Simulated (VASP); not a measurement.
# Te2Mo (C2/m) in VASP: notebook, part 2 of 2

VASP 6.6.1. Earlier steps stand in the parts before.

## (3) Single point, r2SCAN+rVV10

This run uses another cell than the first one, of 26.05 Å³/atom.

Contents of POSCAR:

```
Te2Mo
1.0
    3.8062382192     -2.2097041901      0.0286387331
    3.8062382192      2.2097041901      0.0286387331
   -2.6042578054      0.0000000000      9.2704522497
Te Mo
4 2
Direct
    0.8789541457      0.8789541457      0.6403584930
    0.7034909400      0.7034909400      0.1060112495
    0.2965090600      0.2965090600      0.8939887505
    0.1210458543      0.1210458543      0.3596415070
    0.3983265855      0.3983265855      0.1926945112
    0.6016734145      0.6016734145      0.8073054888
```

Contents of INCAR.step1:

```
ALGO = Normal
EDIFF = 1E-5
ENCUT = 550
GGA = PE
GGA_COMPAT = False
ISMEAR = -1
LASPH = True
LCHARG = False
LREAL = False
LWAVE = True
NBANDS = 35
NELM = 120
PREC = Accurate
SIGMA = 0.03
```

Contents of INCAR.step2:

```
ALGO = Normal
BPARAM = 11.95
CPARAM = 0.0093
EDIFF = 1E-6
ENCUT = 550
GGA_COMPAT = False
ISIF = 2
ISMEAR = -1
ISTART = 1
IVDW_NL = 2
LASPH = True
LCHARG = True
LELF = True
LMIXTAU = True
LREAL = False
LUSE_VDW = True
LVHAR = True
LWAVE = False
METAGGA = R2SCAN
NBANDS = 35
NELM = 120
PREC = Accurate
SIGMA = 0.03
```

Contents of KPOINTS:

```
k-points
0
Gamma
  6 6 4
```

Potentials or basis: VASP PAW PBE potentials, release 64 (Te, Mo_sv).

Started as:

```bash
$ cat potpaw_PBE.64/Te/POTCAR potpaw_PBE.64/Mo_sv/POTCAR > POTCAR
$ cp INCAR.step1 INCAR
$ mpirun -np 1 vasp_std > vasp.out
$ cp INCAR.step2 INCAR
$ mpirun -np 1 vasp_std > vasp.out
```

OUTCAR:

```text
BPARAM = 11.95
   EDIFF = 1E-6
   ENCUT = 550
   ISIF = 2
   ISMEAR = -1
   ISTART = 1
   IVDW_NL = 2
   LASPH = True
   LREAL = False
   METAGGA = R2SCAN
   NELM = 120
   PREC = Accurate

 ion  position               nearest neighbor table
   1  0.879  0.879  0.640-   6 2.97   6 2.98   6 2.98   3 3.46   3 3.47   3 3.47   4 3.64   4 3.64
                             4 3.65
   2  0.703  0.703  0.106-   5 2.67   5 2.67   5 2.67   6 2.77   3 3.21   3 3.21   3 3.23   4 3.46
                             4 3.47   4 3.47
   3  0.297  0.297  0.894-   6 2.67   6 2.67   6 2.67   5 2.77   2 3.21   2 3.21   2 3.23   1 3.46
[... 1128 lines left out ...]
  -------------------------------------------------------------------------------------
  Total        0.3273930      0.3320917      0.3003070      0.0000000      0.0000000      0.0049489
  in kB        3.3566187      3.4047919      3.0789177      0.0000000      0.0000000      0.0507392
  external PRESSURE =       3.2801094 kB  Pullay stress =       0.0000000 kB

 VOLUME and BASIS-vectors are now :
 -----------------------------------------------------------------------------
  energy-cutoff  :      550.00
  volume of cell :      156.27
      direct lattice vectors                 reciprocal lattice vectors
     3.806238219 -2.209704190  0.028638733     0.131086221 -0.226274631  0.036824775
     3.806238219  2.209704190  0.028638733     0.131086221  0.226274631  0.036824775
    -2.604257805  0.000000000  9.270452250    -0.000809916  0.000000000  0.107642081

 POSITION                                       TOTAL-FORCE (eV/Angst)
 -----------------------------------------------------------------------------------
      5.02336      0.00000      5.98676        -0.000398      0.000000     -0.027750
      5.07923      0.00000      1.02307         0.000705      0.000000      0.011149
     -0.07101      0.00000      8.30466        -0.000705      0.000000     -0.011149
     -0.01514      0.00000      3.34097         0.000398      0.000000      0.027750
      2.53043      0.00000      1.80918        -0.000987      0.000000      0.008445
      2.47779      0.00000      7.51855         0.000987      0.000000     -0.008445
 -----------------------------------------------------------------------------------
    total drift:                                0.000000     -0.000000     -0.000000

  FREE ENERGIE OF THE ION-ELECTRON SYSTEM (eV)
  ---------------------------------------------------
  free  energy   TOTEN  =      -150.8199061198 eV

  energy  without entropy=     -150.8054259591  energy(sigma->0) =     -150.81266604
```

OUTCAR.step1:

```text
EDIFF = 1E-5
   ENCUT = 550
   GGA = PE
   ISMEAR = -1
   LASPH = True
   LREAL = False
[... 1154 lines left out ...]
     -0.01514      0.00000      3.34097        -0.001576      0.000000     -0.008074
      2.53043      0.00000      1.80918        -0.004559      0.000000      0.195719
      2.47779      0.00000      7.51855         0.004559      0.000000     -0.195719
 -----------------------------------------------------------------------------------
    total drift:                                0.000000     -0.000000     -0.000000

  FREE ENERGIE OF THE ION-ELECTRON SYSTEM (eV)
  ---------------------------------------------------
  free  energy   TOTEN  =       -32.5730504910 eV

  energy  without entropy=      -32.5572881292  energy(sigma->0) =      -32.56516931
```

Wall time 34 min (1 thread of Oxide Virtual Turin-like, shared host); peak memory 0.82 GiB.

Results:

| Item | Value |
| --- | --- |
| Free energy | -150.8199 eV |
| Pressure | 0.3 GPa |
| Largest force | 0.028 eV/Å |
| Band gap on the k mesh | zero (bands 26 and 27 overlap by 0.47 eV) |

Forces in eV/Å, atoms in the order of the input:
```
Te   0.000  0.000 -0.028
Te   0.001  0.000  0.011
Te  -0.001  0.000 -0.011
Te   0.000  0.000  0.028
Mo  -0.001  0.000  0.008
Mo   0.001  0.000 -0.008
```

Caveat: the PAW data sets were made with another functional, which shifts forces and pressure a little; spin-orbit coupling is left out, which moves the levels of the heavy elements.
